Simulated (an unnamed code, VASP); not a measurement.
Ni in VASP and in the unnamed code

```
CELL_PARAMETERS angstrom
-1.35907 1.35907 1.35907
1.35907 -1.35907 1.35907
2.71813 2.71813 0.00000
ATOMIC_POSITIONS crystal
Ni 0.97433 0.94275 0.00000
Ni 0.52567 0.55725 0.50000
```

Change from the starting cell: mode 1 frozen in at -0.061 Å and mode 5 at -0.113 Å (largest displacements).

Alike in both runs: task single point; functional LDA; k mesh 20 × 20 × 12; occupations gaussian, width 0.15 eV; no spin polarisation.

|  | VASP | unnamed code |
| --- | --- | --- |
| version | VASP 6.6.1 | unnamed code |
| potentials or method | VASP PAW LDA potentials, release 64 (Ni) | scalar-relativistic, plane waves, PAW |
| plane-wave cutoff (eV) | 520 | 520 |
| valence electrons in the cell | 20 | 36 |

VASP gave:

| Property | Result |
| --- | --- |
| gap on the k mesh at the Fermi level (eV) | none |
| pressure (GPa) | 3.4 |
| traceless stress, the component that is largest in VASP (GPa) | -3.54 |
| rms of the force components (eV/Å) | 0.626 |

**Question.** Which values does the unnamed code return?

**Answer.** gap on the k mesh at the Fermi level (eV): none; pressure (GPa): 3.2; traceless stress, the component that is largest in VASP (GPa): -3.58; rms of the force components (eV/Å): 0.635.

The unnamed code warns that its potentials were made for another functional, while VASP's fit it. LDA's correlation is that of Perdew and Zunger in VASP and of Perdew and Wang (1992) in the unnamed code. Atom by atom the forces differ by 0.009 eV/Å (rms over components). A gap of «none» marks a metal or a gap that the smearing closes. VASP's potentials hold 20 valence electrons a cell and the unnamed code's 36, so a difference there can come from the potentials and not from the codes.

Run times:

- unnamed code: 40 s of wall time on 2 threads of an Arm Neoverse N1, started by `dft run input.yaml --threads 2 --pin off --max-ram 4096MiB --backend cpu --events-out ev --progress --plain --runs-dir out`.

Each time is that of a single run on a host shared with other jobs, which can slow it. A time includes anything else that the run computed. The unnamed code was a development build.
